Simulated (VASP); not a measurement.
Crystal: LuAl3N4.

```
Lu Al N
1.0
     4.97619    0.00000    0.00000
     0.00000    4.97619    0.00000
     0.00000    0.00000    4.97619
Lu Al N
1 3 4
Direct
  0.00000 0.00000 0.00000
  0.00000 0.00000 0.50000
  0.00000 0.50000 0.00000
  0.50000 0.00000 0.00000
  0.74351 0.74351 0.25649
  0.74351 0.25649 0.74351
  0.25649 0.74351 0.74351
  0.25649 0.25649 0.25649
```

The cell was generated, and may not be a known phase.

- Program: VASP 6.6.1
- Task: relaxation of cell and atoms
- Functional: PBE
- Potentials or basis: VASP PAW PBE potentials, release 64 (Lu, Al, N)
- Cutoff: 600 eV
- k mesh: 3 × 3 × 3
- Occupations: gaussian, width 0.15 eV
- Spin: no spin polarisation

At the start: pressure -3.5 GPa; volume 15.40 Å³/atom.

How do energy, volume and symmetry change on relaxing?

Over 8 steps the energy falls by 202.8 meV/atom and the volume is 16.45 Å³/atom (+6.8 %); space group P-43m (No. 215, to 0.1 Å) before and after.

The path:
```tsv
step	energy change (eV)	largest force (eV/Å)	pressure (GPa)	volume (Å³)
1	0.0000	3.6059	-3.54	123.22
2	-1.2123	0.3322	10.72	117.26
3	-1.2547	0.4509	7.90	118.10
4	-1.6121	0.0629	1.34	129.19
5	-1.6199	0.1441	0.64	130.98
6	-1.6200	0.1579	0.51	131.29
7	-1.6203	0.1441	-0.45	131.87
8	-1.6221	0.0011	-0.12	131.59
```

Final structure:
```
Lu Al N
1.0
     5.08633    0.00000    0.00000
     0.00000    5.08633    0.00000
     0.00000    0.00000    5.08633
Lu Al N
1 3 4
Direct
  0.00000 0.00000 0.00000
  0.00000 0.00000 0.50000
  0.00000 0.50000 0.00000
  0.50000 0.00000 0.00000
  0.76864 0.76864 0.23136
  0.76864 0.23136 0.76864
  0.23136 0.76864 0.76864
  0.23136 0.23136 0.23136
```

Caveat: the k points lie up to 0.41 Å⁻¹ apart in the final cell.

Time and hardware: the PBE cell relaxation behind this (8 atoms in its input) needed 4.9 min (wall time) on one MPI rank of Intel Xeon (Emerald Rapids). The command was `mpirun -np 1 vasp_std > vasp.out`. The host was shared with other jobs, which can slow a run.
